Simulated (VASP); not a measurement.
# TiH5 (P-3m1) in VASP: a series of runs, part 2 of 2

VASP 6.6.1.

## (3) Single point, PBE

This run uses another cell than the first one, of 10.87 Å³/atom.

The input, INCAR:

```
SYSTEM = TiH5
ALGO = Normal
EDIFF = 1E-7
ENCUT = 520
GGA = PE
ISIF = 2
ISMEAR = 0
LASPH = .True.
LCHARG = .False.
LREAL = .False.
LWAVE = .False.
NBANDS = 29
NELM = 100
PREC = Accurate
SIGMA = 0.1
```

The input, KPOINTS:

```
k-points
0
Gamma
  12 12 2
  0 0 0
```

The input, POSCAR:

```
TiH5
1.0
    2.9554163200      0.0000000000      0.0000000000
   -1.4777081600      2.5594656119      0.0000000000
    0.0000000000      0.0000000000     17.2382901561
Ti H
2 10
Direct
    0.6666666667      0.3333333333      0.9211622041
    0.3333333333      0.6666666667      0.0788377959
    0.3333333333      0.6666666667      0.9661605676
    0.0000000000      0.0000000000      0.8665572312
    0.0000000000      0.0000000000      0.1334427688
    0.6666666667      0.3333333333      0.0338394324
    0.3333333333      0.6666666667      0.3034327558
    0.3333333333      0.6666666667      0.3468534183
    0.6666666667      0.3333333333      0.6965672442
    0.6666666667      0.3333333333      0.6531465817
    0.0000000000      0.0000000000      0.4782954445
    0.0000000000      0.0000000000      0.5217045555
```

Potentials or basis: VASP PAW PBE potentials, release 64 (Ti_sv, H).

Run with:

```console
cat potpaw_PBE.64/Ti_sv/POTCAR potpaw_PBE.64/H/POTCAR > POTCAR
mpirun -np 1 vasp_std > vasp.out
```

OUTCAR:

```text
SYSTEM = TiH5
   EDIFF = 1E-7
   ENCUT = 520
   GGA = PE
   ISIF = 2
   ISMEAR = 0
   LASPH = .True.
   LREAL = .False.
   NELM = 100
   PREC = Accurate

 ion  position               nearest neighbor table
   1  0.667  0.333  0.921-   3 1.87   3 1.87   3 1.87
   2  0.333  0.667  0.079-   6 1.87   6 1.87   6 1.87
   3  0.333  0.667  0.966-   1 1.87   1 1.87   1 1.87
   4  0.000  0.000  0.867-
   5  0.000  0.000  0.133-
   6  0.667  0.333  0.034-   2 1.87   2 1.87   2 1.87
   7  0.333  0.667  0.303-   8 0.75
   8  0.333  0.667  0.347-   7 0.75
   9  0.667  0.333  0.697-  10 0.75
  10  0.667  0.333  0.653-   9 0.75
  11  0.000  0.000  0.478-  12 0.75
  12  0.000  0.000  0.522-  11 0.75

  LATTYP: Found a hexagonal cell.
 ALAT       =     2.9554163200
 C/A-ratio  =     5.8327789691

  Lattice vectors:

 A1 = (   2.9554163200,   0.0000000000,   0.0000000000)
 A2 = (  -1.4777081600,   2.5594656119,   0.0000000000)
[... 208 lines left out ...]
      3     -33.4537      2.00000
      4     -33.2734      2.00000
      5     -32.9012      2.00000
      6     -32.9012      2.00000
[... 757 lines left out ...]
     28       6.7843      0.00000
     29       7.0035      0.00000

 [... further k-points ...]

------------------------ aborting loop because EDIFF is reached ----------------------------------------

  FORCE on cell =-STRESS in cart. coord.  units (eV):
  Direction    XX          YY          ZZ          XY          YZ          ZX
  --------------------------------------------------------------------------------------
  -------------------------------------------------------------------------------------
  Total       -0.0972135     -0.0972135     -0.1388081      0.0000000      0.0000000     -0.0000000
  in kB       -1.1944688     -1.1944688     -1.7055447      0.0000000      0.0000000     -0.0000000
  external PRESSURE =      -1.3648274 kB  Pullay stress =       0.0000000 kB

 VOLUME and BASIS-vectors are now :
 -----------------------------------------------------------------------------
  energy-cutoff  :      520.00
  volume of cell :      130.40
      direct lattice vectors                 reciprocal lattice vectors
     2.955416320  0.000000000  0.000000000     0.338361805  0.195353279  0.000000000
    -1.477708160  2.559465612  0.000000000     0.000000000  0.390706558  0.000000000
     0.000000000  0.000000000 17.238290156     0.000000000  0.000000000  0.058010394

 POSITION                                       TOTAL-FORCE (eV/Angst)
 -----------------------------------------------------------------------------------
      1.47771      0.85316     15.87926         0.000000      0.000000     -0.003983
     -0.00000      1.70631      1.35903         0.000000     -0.000000      0.003983
     -0.00000      1.70631     16.65496        -0.000000     -0.000000      0.004759
      0.00000      0.00000     14.93796        -0.000000     -0.000000     -0.005224
      0.00000      0.00000      2.30033        -0.000000      0.000000      0.005224
      1.47771      0.85316      0.58333         0.000000      0.000000     -0.004759
     -0.00000      1.70631      5.23066        -0.000000     -0.000000      0.009259
     -0.00000      1.70631      5.97916        -0.000000     -0.000000     -0.010071
      1.47771      0.85316     12.00763        -0.000000     -0.000000     -0.009259
      1.47771      0.85316     11.25913        -0.000000      0.000000      0.010071
      0.00000      0.00000      8.24500        -0.000000     -0.000000      0.010192
      0.00000      0.00000      8.99329        -0.000000     -0.000000     -0.010192
 -----------------------------------------------------------------------------------
    total drift:                               -0.000000     -0.000000      0.000000

  FREE ENERGIE OF THE ION-ELECTRON SYSTEM (eV)
  ---------------------------------------------------
  free  energy   TOTEN  =       -51.3928315280 eV

  energy  without entropy=      -51.3831697296  energy(sigma->0) =      -51.38800063
```

OSZICAR:

```text
N       E                     dE             d eps       ncg     rms          rms(c)
DAV:   1     0.331763584922E+03    0.33176E+03   -0.16406E+04  2228   0.113E+03
[... 11 lines left out ...]
DAV:  13    -0.513928380800E+02    0.97418E-04   -0.12600E-04  3144   0.981E-02    0.926E-03
DAV:  14    -0.513928290797E+02    0.90003E-05   -0.31503E-05  3045   0.395E-02    0.846E-03
DAV:  15    -0.513928307174E+02   -0.16377E-05   -0.84318E-06  2983   0.217E-02    0.355E-03
DAV:  16    -0.513928318895E+02   -0.11721E-05   -0.23135E-06  2651   0.103E-02    0.160E-03
DAV:  17    -0.513928317027E+02    0.18685E-06   -0.51370E-07  2389   0.415E-03    0.108E-03
DAV:  18    -0.513928315242E+02    0.17852E-06   -0.19101E-07  2132   0.260E-03    0.235E-04
DAV:  19    -0.513928315280E+02   -0.37826E-08   -0.56677E-08  1881   0.102E-03
   1 F= -.51392832E+02 E0= -.51388001E+02  d E =-.966180E-02
```

It took 5.4 min on 1 thread of Intel Xeon 8259CL, shared host; peak memory 0.32 GiB.

What came out:

```
Free energy            : -51.3928 eV
Pressure               : -0.1 GPa
Largest force          : 0.010 eV/Å
Band gap on the k mesh : zero (bands 17 and 18 overlap by 0.63 eV)
```

Forces in eV/Å, atoms in the order of the input:
```
Ti   0.000  0.000 -0.004
Ti   0.000  0.000  0.004
H    0.000  0.000  0.005
H    0.000  0.000 -0.005
H    0.000  0.000  0.005
H    0.000  0.000 -0.005
H    0.000  0.000  0.009
H    0.000  0.000 -0.010
H    0.000  0.000 -0.009
H    0.000  0.000  0.010
H    0.000  0.000  0.010
H    0.000  0.000 -0.010
```
